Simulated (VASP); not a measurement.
# Al (P6_3/mmc) in VASP: notebook, part 2 of 3

VASP 6.6.1. The steps go on from the part before.

### 3 Single point, PBEsol

This run uses another cell than the first one, of 17.09 Å³/atom.

Input file INCAR:

```
ALGO = Fast ; EDIFF = 1E-7
ENCUT = 520 ; GGA = PS
ISIF = 2 ; ISMEAR = 0
LASPH = True ; LCHARG = False
LREAL = False ; LWAVE = False
NBANDS = 10 ; NELM = 100
PREC = Accurate ; SIGMA = 0.15
```

Input file KPOINTS:

```
k-points
0
Gamma
  18 18 10
```

Input file POSCAR:

```
Al
1.0
    2.8496988417      0.0000000000      0.0000000000
   -1.4248494208      2.4679115900      0.0000000000
    0.0000000000      0.0000000000      4.8609000000
Al
2
Direct
    0.6666666667      0.3333333333      0.7500000000
    0.3333333333      0.6666666667      0.2500000000
```

Potentials or basis: VASP PAW PBE potentials, release 64 (Al).

The run is started by

```bash
> cat potpaw_PBE.64/Al/POTCAR > POTCAR
> mpirun -np 1 vasp_std > vasp.out
```

Run time: 73 s. Hardware: 1 thread of Intel Xeon 8259CL, shared host; peak memory 0.19 GiB.

The run converged. Its results:

```
Free energy            : -8.1019 eV
Pressure               : -3.2 GPa
Band gap on the k mesh : zero (bands 3 and 4 overlap by 6.81 eV)
```

Stress tensor (GPa, compression positive):
```
-2.95  0.00  0.00
 0.00 -2.95  0.00
 0.00  0.00 -3.60
```

Levels at points of the mesh, in eV from the Fermi level:
| k point | band 1 | band 2 | band 3 | band 4 | band 5 | band 6 |
| --- | --- | --- | --- | --- | --- | --- |
| (0.00, 0.00, 0.00) | -10.87 | -4.83 | -4.64 | 10.98 | 10.98 | 11.30 |
| (0.50, 0.00, 0.00) | -5.01 | -4.85 | 0.63 | 0.71 | 1.38 | 1.50 |
| (0.00, 0.00, 0.50) | -9.31 | -9.31 | 2.61 | 2.61 | 12.13 | 12.13 |
| (0.50, 0.00, 0.50) | -3.73 | -3.73 | -3.07 | -3.07 | 7.30 | 7.30 |

Caveat: the cell stands under tension; the PAW data sets were made with another functional, which shifts forces and pressure a little.

### 4 Single point, PBEsol

This run uses another cell than the first one, of 17.14 Å³/atom.

Input file INCAR:

```
PREC = Accurate
ENCUT = 520
EDIFF = 1E-6
ISMEAR = 0
SIGMA = 0.15
LREAL = F
LASPH = T
NELM = 80
ALGO = Normal
ISIF = 2
LWAVE = F
LCHARG = T
GGA = PS
LELF = T
LVHAR = T
NBANDS = 10
```

Input file KPOINTS:

```
regular mesh
0
Gamma
  18 18 10
```

Input file POSCAR:

```
Al
1.0
    2.9694000000      0.0000000000      0.0000000000
   -1.4847000000      2.5715758340      0.0000000000
    0.0000000000      0.0000000000      4.4899000000
Al
2
Direct
    0.6666666667      0.3333333333      0.7500000000
    0.3333333333      0.6666666667      0.2500000000
```

Potentials or basis: VASP PAW PBE potentials, release 64 (Al).

The run is started by

```bash
> cat potpaw_PBE.64/Al/POTCAR > POTCAR
> mpirun -np 1 vasp_std > vasp.out
```

OUTCAR:

```text
PREC = Accurate
   ENCUT = 520
   EDIFF = 1E-6
   ISMEAR = 0
   LREAL = F
   LASPH = T
   NELM = 80
   ISIF = 2
   GGA = PS

 ion  position               nearest neighbor table
   1  0.667  0.333  0.750-   2 2.82   2 2.82   2 2.82   2 2.82   2 2.82   2 2.82
   2  0.333  0.667  0.250-   1 2.82   1 2.82   1 2.82   1 2.82   1 2.82   1 2.82

  LATTYP: Found a hexagonal cell.
 ALAT       =     2.9694000000
 C/A-ratio  =     1.5120563077

  Lattice vectors:

 A1 = (   2.9694000000,   0.0000000000,   0.0000000000)
 A2 = (  -1.4847000000,   2.5715758340,   0.0000000000)
 A3 = (   0.0000000000,   0.0000000000,   4.4899000000)

Analysis of symmetry for initial positions (statically):
=====================================================================
 Subroutine PRICEL returns:
 Original cell was already a primitive cell.

 Routine SETGRP: Setting up the symmetry group for a
 hexagonal supercell.

 Subroutine GETGRP returns: Found 24 space group operations
 (whereof 12 operations were pure point group operations)
 out of a pool of 24 trial point group operations.

The static configuration has the point symmetry D_3d.
 The point group associated with its full space group is D_6h.

Analysis of symmetry for dynamics (positions and initial velocities):
=====================================================================
 Subroutine PRICEL returns:
 Original cell was already a primitive cell.

 Routine SETGRP: Setting up the symmetry group for a
 hexagonal supercell.

 Subroutine GETGRP returns: Found 24 space group operations
 (whereof 12 operations were pure point group operations)
 out of a pool of 24 trial point group operations.

The dynamic configuration has the point symmetry D_3d.
 The point group associated with its full space group is D_6h.

 Subroutine INISYM returns: Found 24 space group operations
 (whereof 12 operations are pure point group operations),
 and found     1 'primitive' translations

----------------------------------------------------------------------------------------

                                     Primitive cell

  volume of cell :      34.2850

  direct lattice vectors                    reciprocal lattice vectors
     2.969400000  0.000000000  0.000000000     0.336768371  0.194433309  0.000000000
    -1.484700000  2.571575834  0.000000000     0.000000000  0.388866619  0.000000000
     0.000000000  0.000000000  4.489900000     0.000000000  0.000000000  0.222722110

  length of vectors
     2.969400000  2.969400000  4.489900000     0.388866619  0.388866619  0.222722110

  position of ions in fractional coordinates (direct lattice)
     0.666666667  0.333333333  0.750000000
     0.333333333  0.666666667  0.250000000

  ion indices of the primitive-cell ions
   primitive index   ion index
                 1           1
                 2           2

----------------------------------------------------------------------------------------

 KPOINTS: regular mesh

Automatic generation of k-mesh.
 Grid dimensions read from file:
 generate k-points for:   18   18   10

 Generating k-lattice:

  Cartesian coordinates                     Fractional coordinates (reciprocal lattice)
[... 39 lines left out ...]
  0.333333  0.111111  0.000000     12.000000
  0.388889  0.111111  0.000000     12.000000
 [... further k-points ...]
   k-points           NKPTS =    222   k-points in BZ     NKDIM =    222   number of bands    NBANDS=     10
   number of dos      NEDOS =    301   number of ions     NIONS =      2
   total plane-waves  NPLWV =  20736
   dimension x,y,z NGX =    24 NGY =   24 NGZ =   36
   dimension x,y,z NGXF=    48 NGYF=   48 NGZF=   72
   ions per type =               2
   NGX,Y,Z   is equivalent  to a cutoff of  13.44, 13.44, 13.33 a.u.
   NGXF,Y,Z  is equivalent  to a cutoff of  26.87, 26.87, 26.66 a.u.
 SYSTEM =  unknown system
   PREC   = accura    normal or accurate (medium, high low for compatibility)
   ISTART =      0    job   : 0-new  1-cont  2-samecut
   ICHARG =      2    charge: 1-file 2-atom 10-const
   ISPIN  =      1    spin polarized calculation?
   LNONCOLLINEAR =      F non collinear calculations
   LSORBIT =      F    spin-orbit coupling
   LASPH  =      T    aspherical Exc in radial PAW
   ENCUT  =  520.0 eV  38.22 Ry    6.18 a.u.   5.52  5.52  8.35*2*pi/ulx,y,z
   NELM   =     80;   NELMIN=  2; NELMDL= -5     # of ELM steps
   EDIFF  = 0.1E-05   stopping-criterion for ELM
   LREAL  =      F    real-space projection
   EDIFFG = 0.1E-04   stopping-criterion for IOM
   NSW    =      0    number of steps for IOM
   IBRION =     -1    ionic relax: 0-MD 1-quasi-New 2-CG
   NFREE  =      0    steps in history (QN), initial steepest desc. (CG)
   ISIF   =      2    stress and relaxation
   ISYM   =      2    0-nonsym 1-usesym 2-fastsym
   POTIM  = 0.5000    time-step for ionic-motion
   TEBEG  =    0.0;   TEEND  =   0.0 temperature during run
   PSTRESS=    0.0 pullay stress
   NELECT =       6.0000    total number of electrons
   NUPDOWN=      -1.0000    fix difference up-down
   EMIN   =  10.00;   EMAX   =-10.00  energy-range for DOS
   EFERMI =   0.00;   METHOD = LEGACY
   ISMEAR =     0;   SIGMA  =   0.15  broadening in eV -4-tet -1-fermi 0-gaus
   EFERMI_NEDOS =   21; number of points for ismear=-14 and -15
   IALGO  =     38    algorithm
   IMIX   =      4    mixing-type and parameters
     AMIX     =   0.40;   BMIX     =  1.00
     AMIX_MAG =   1.60;   BMIX_MAG =  1.00
  volume/ion in A,a.u.               =      17.14       115.68
  Fermi-wavevector in a.u.,A,eV,Ry     =   0.915708  1.730437 11.408773  0.838521
  Thomas-Fermi vector in A             =   2.040480
   LORBIT       =      0    0 simple, 1 ext, 2 COOP (PROOUT), +10 PAW based schemes
   GGA     = PS    functional components
   LHFCALC =     F    Hartree Fock is set to
   AEXX    =    0.0000 exact exchange contribution
   IVDW    =     0    specifies the selected vdW correction
   LEPSILON=     F    determine dielectric tensor
   LRPA    =     F    only Hartree local field effects (RPA)
 non-spin polarized calculation
 Gauss-broadening in eV      SIGMA  =   0.15
  energy-cutoff  :      520.00
  volume of cell :       34.29
 maximum number of plane-waves:       948
 NGX is ok and might be reduce to    24
   NGX = 11   NGY = 11   NGZ = 17

 number of electron       6.0000000 magnetization

 Free energy of the ion-electron system (eV)
  ---------------------------------------------------
  ext. energy  EPLUGINS =         0.00000000
  ---------------------------------------------------
  free energy    TOTEN  =        -8.07384274 eV

  energy without entropy =       -8.06407283  energy(sigma->0) =       -8.06895778

 E-fermi :   7.5409     XC(G=0): -10.1166

 val. band max:        7.5383367438   @ k =   0.3333   0.2222   0.1000
 cond. band min:       7.5568868343   @ k =   0.3889   0.0000   0.0000
 fundamental gap:      0.0185500906
 Fermi energy:         7.5409305808

 k-point     1 :       0.0000    0.0000    0.0000
  band No.  band energies     occupation
      1      -3.3179      2.00000
      2       3.5543      2.00000
      3       4.1755      2.00000
      4      16.5819      0.00000
      5      16.5819      0.00000
      6      17.3569      0.00000
      7      17.3569      0.00000
      8      19.8155      0.00000
      9      20.1041      0.00000
     10      22.3566      0.00000
[... 287 lines left out ...]
 k-point    24 :       0.3889    0.1111    0.0000
  band No.  band energies     occupation
      1       1.2234      2.00000
      2       3.6320      2.00000
      3       7.7477      0.05121
      4       8.5365      0.00000
      5       9.5629      0.00000
      6      10.2500      0.00000
      7      11.2824      0.00000
      8      16.0939      0.00000
      9      16.6600      0.00000
     10      16.6844      0.00000

 [... further k-points ...]

------------------------ aborting loop because EDIFF is reached ----------------------------------------

  FORCE on cell =-STRESS in cart. coord.  units (eV):
  Direction    XX          YY          ZZ          XY          YZ          ZX
  --------------------------------------------------------------------------------------
  -------------------------------------------------------------------------------------
  Total       -0.9673829     -0.9673829      0.0524642      0.0000000     -0.0000000      0.0000000
  in kB      -45.2068544    -45.2068544      2.4517103      0.0000000     -0.0000000      0.0000000
  external PRESSURE =     -29.3206662 kB  Pullay stress =       0.0000000 kB

 VOLUME and BASIS-vectors are now :
 -----------------------------------------------------------------------------
  energy-cutoff  :      520.00
  volume of cell :       34.29
      direct lattice vectors                 reciprocal lattice vectors
     2.969400000  0.000000000  0.000000000     0.336768371  0.194433309  0.000000000
    -1.484700000  2.571575834  0.000000000     0.000000000  0.388866619  0.000000000
     0.000000000  0.000000000  4.489900000     0.000000000  0.000000000  0.222722110

 POSITION                                       TOTAL-FORCE (eV/Angst)
 -----------------------------------------------------------------------------------
      1.48470      0.85719      3.36742         0.000000      0.000000      0.000000
     -0.00000      1.71438      1.12247        -0.000000      0.000000      0.000000
 -----------------------------------------------------------------------------------
    total drift:                                0.000000     -0.000000      0.000000

  FREE ENERGIE OF THE ION-ELECTRON SYSTEM (eV)
  ---------------------------------------------------
  free  energy   TOTEN  =        -8.0738427425 eV

  energy  without entropy=       -8.0640728260  energy(sigma->0) =       -8.06895778
```

stdout:

```text
POSCAR found type information on POSCAR Al
 POSCAR found :  1 types and       2 ions
 scaLAPACK will be used
 -----------------------------------------------------------------------------
|                                                                             |
|                                                                             |
|     You enforced a specific xc type in the INCAR file but a different       |
|     I HOPE YOU KNOW WHAT YOU ARE DOING!                                     |
|                                                                             |
 -----------------------------------------------------------------------------

 LDA part: xc-table for (Slater+PW92), standard interpolation
 POSCAR, INCAR and KPOINTS ok, starting setup
 FFT: planning ... GRIDC
 FFT: planning ... GRID_SOFT
 FFT: planning ... GRID
 WAVECAR not read
 entering main loop
```

It took 50 s on 1 thread of Intel Xeon 8259CL, shared host; peak memory 0.19 GiB.

Results:

```
Free energy            : -8.0738 eV
Pressure               : -2.9 GPa
Band gap on the k mesh : zero (bands 3 and 4 overlap by 8.42 eV)
```

Levels at points of the mesh, in eV from the Fermi level:
```tsv
k point	band 1	band 2	band 3	band 4	band 5	band 6	band 7
(0.00, 0.00, 0.00)	-10.86	-3.99	-3.37	9.04	9.04	9.82	9.82
(0.50, 0.00, 0.00)	-5.56	-5.18	0.71	1.72	1.81	2.22	4.55
(0.00, 0.00, 0.50)	-9.03	-9.03	4.84	4.84	10.53	10.53	10.53
(0.50, 0.00, 0.50)	-3.92	-3.92	-3.27	-3.27	6.13	6.13	7.39
```

Caveat: the PAW data sets were made with another functional, which shifts forces and pressure a little.

(Continued in part 3 of 3.)

The gap in the log of VASP goes by the Fermi energy; the results here count the filled bands.